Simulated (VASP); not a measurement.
## PtSe: single point with B3LYP

The system is PtSe.

```
Pt Se
1.0
     0.00000    3.09702    3.09702
     3.09702    0.00000    3.09702
     3.09702    3.09702    0.00000
Pt Se
1 1
Direct
  0.00000 0.00000 0.00000
  0.25000 0.25000 0.25000
```

```json
{"Program": "VASP 6.6.1", "Task": "single point", "Functional": "B3LYP", "Potentials or basis": "VASP PAW PBE potentials, release 64 (Pt, Se)", "Cutoff": "400 eV", "k mesh": "4 × 4 × 4", "Occupations": "fermi-dirac, width 0.05 eV", "Spin": "no spin polarisation", "Dipole correction": "no", "Grid for exact exchange (PRECFOCK)": "Normal", "Further INCAR settings": "ALGO = Normal; EDIFF = 1e-06; NBANDS = 15", "Share of exact exchange": "0.2"}
```

- Pressure: -11.4 GPa
- Band gap on the k mesh: zero (bands 8 and 9 overlap by 3.25 eV)

Levels at points of the mesh, in eV from the Fermi level:
| k point | band 4 | band 5 | band 6 | band 7 | band 8 | band 9 | band 10 | band 11 |
| --- | --- | --- | --- | --- | --- | --- | --- | --- |
| (0.00, 0.00, 0.00) | -4.70 | -2.64 | -2.64 | 1.17 | 2.20 | 2.20 | 2.20 | 7.71 |
| (0.50, 0.00, 0.00) | -4.43 | -2.50 | -2.50 | -2.18 | 0.95 | 0.95 | 3.37 | 8.45 |
| (0.50, 0.50, 0.00) | -3.86 | -2.40 | -2.37 | -2.27 | -1.05 | -1.05 | 5.24 | 5.38 |

It took 6.6 min on 1 thread of AMD EPYC (Zen 3) (shared host), peak memory 0.15 GiB.

Caveat: the k points lie up to 0.44 Å⁻¹ apart, too coarse for converged energies and pressures of a metal; the PAW data sets were made with another functional, which shifts forces and pressure a little; spin-orbit coupling is left out, which moves the levels of the heavy elements.
